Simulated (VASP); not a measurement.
The system is Cs4Br.

```
Cs Br
1.0
     5.53884    0.00000    0.00000
     0.00000    5.53884    0.00000
     0.00000    0.00000    5.53884
Cs Br
4 1
Direct
  0.50000 0.00000 0.00000
  0.00000 0.50000 0.00000
  0.00000 0.00000 0.50000
  0.50000 0.50000 0.50000
  0.00000 0.00000 0.00000
```

The cell was generated, and may not be a known phase.

```yaml
Program: VASP 6.6.1
Task: relaxation of cell and atoms
Functional: PBE
Potentials_or_basis: VASP PAW PBE potentials, release 64 (Cs_sv, Br)
Cutoff: 600 eV
k_mesh: 4 × 4 × 4
Occupations: gaussian, width 0.1 eV
Spin: no spin polarisation
```

At the start: pressure 23.6 GPa; volume 33.98 Å³/atom.

Question: How do energy, volume and symmetry change on relaxing?

Answer: Over 5 steps the energy falls by 1734.6 meV/atom and the volume is 86.37 Å³/atom (+154.1 %); space group Pm-3m (No. 221, to 0.1 Å) before and after.

Step by step:
```tsv
step	energy change (eV)	largest force (eV/Å)	pressure (GPa)	volume (Å³)
1	0.0000	0.0000	23.56	169.92
2	-8.1815	0.0000	1.92	324.83
3	-8.4980	0.0000	0.95	361.06
4	-8.6692	0.0000	-0.10	441.42
5	-8.6728	0.0000	-0.02	431.83
```

Final structure:
```
Cs Br
1.0
     7.55854    0.00000    0.00000
     0.00000    7.55854    0.00000
     0.00000    0.00000    7.55854
Cs Br
4 1
Direct
  0.50000 0.00000 0.00000
  0.00000 0.50000 0.00000
  0.00000 0.00000 0.50000
  0.50000 0.50000 0.50000
  0.00000 0.00000 0.00000
```

Caveat: the volume moved by over 15 % at a fixed basis, so the end points are rough.

Run time: the PBE cell relaxation behind this (5 atoms in its input) took 1.7 min (wall time) on one MPI rank of AMD EPYC 9R45 (Zen 5). Command: `mpirun -np 1 vasp_std > vasp.out`. The host was shared, so the time is rough.
